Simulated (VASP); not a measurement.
Ti: single point with PBEsol

The system is Ti.

```
Ti
1.0
     4.51529    0.00000    0.00000
    -2.25765    3.91036    0.00000
     0.00000    0.00000    2.82678
Ti
3
Direct
  0.00000 0.00000 0.00000
  0.33333 0.66667 0.50000
  0.66667 0.33333 0.50000
```

This cell differs from its parent crystal: strain along c alone, the other axes held: +1.0 %.

```yaml
Program: VASP 6.6.1
Task: single point
Functional: PBEsol
Potentials_or_basis: VASP PAW PBE potentials, release 64 (Ti_sv)
Cutoff: 550 eV
k_mesh: 12 × 12 × 18
Occupations: gaussian, width 0.1 eV
Spin: no spin polarisation
Dipole_correction: no
Second_try: not_converged
Further_INCAR_settings: ALGO = All; EDIFF = 1e-06; NBANDS = 25
```

```
Pressure               : -1.5 GPa
Band gap on the k mesh : zero (bands 18 and 19 overlap by 0.38 eV)
```

Stress tensor (GPa, compression positive):
```
-0.84  0.00  0.00
 0.00 -0.84  0.00
 0.00  0.00 -2.70
```

Levels at points of the mesh, in eV from the Fermi level:
| k point | band 14 | band 15 | band 16 | band 17 | band 18 | band 19 | band 20 | band 21 | band 22 | band 23 |
| --- | --- | --- | --- | --- | --- | --- | --- | --- | --- | --- |
| (0.00, 0.00, 0.00) | -2.05 | -0.71 | -0.71 | -0.60 | -0.60 | 0.03 | 0.75 | 1.33 | 1.33 | 1.79 |
| (0.50, 0.00, 0.00) | -3.57 | -2.70 | -0.45 | -0.40 | -0.35 | 0.06 | 0.60 | 0.95 | 1.26 | 1.90 |
| (0.00, 0.00, 0.50) | -2.18 | -2.18 | -1.79 | -1.69 | -1.69 | 1.11 | 1.11 | 1.27 | 1.27 | 3.05 |
| (0.50, 0.00, 0.50) | -2.17 | -1.75 | -1.22 | -0.71 | -0.70 | 0.35 | 0.80 | 0.97 | 1.07 | 2.30 |

It took 3.2 min on 4 MPI ranks on Intel(R) Xeon(R) Platinum 8259CL CPU @ 2.50GHz (Skylake/Cascade Lake), with other jobs on the host, peak memory 0.53 GiB a rank.

Caveat: the cell differs from its parent crystal (strain along c alone, the other axes held: +1.0 %); the PAW data sets were made with another functional, which shifts forces and pressure a little.
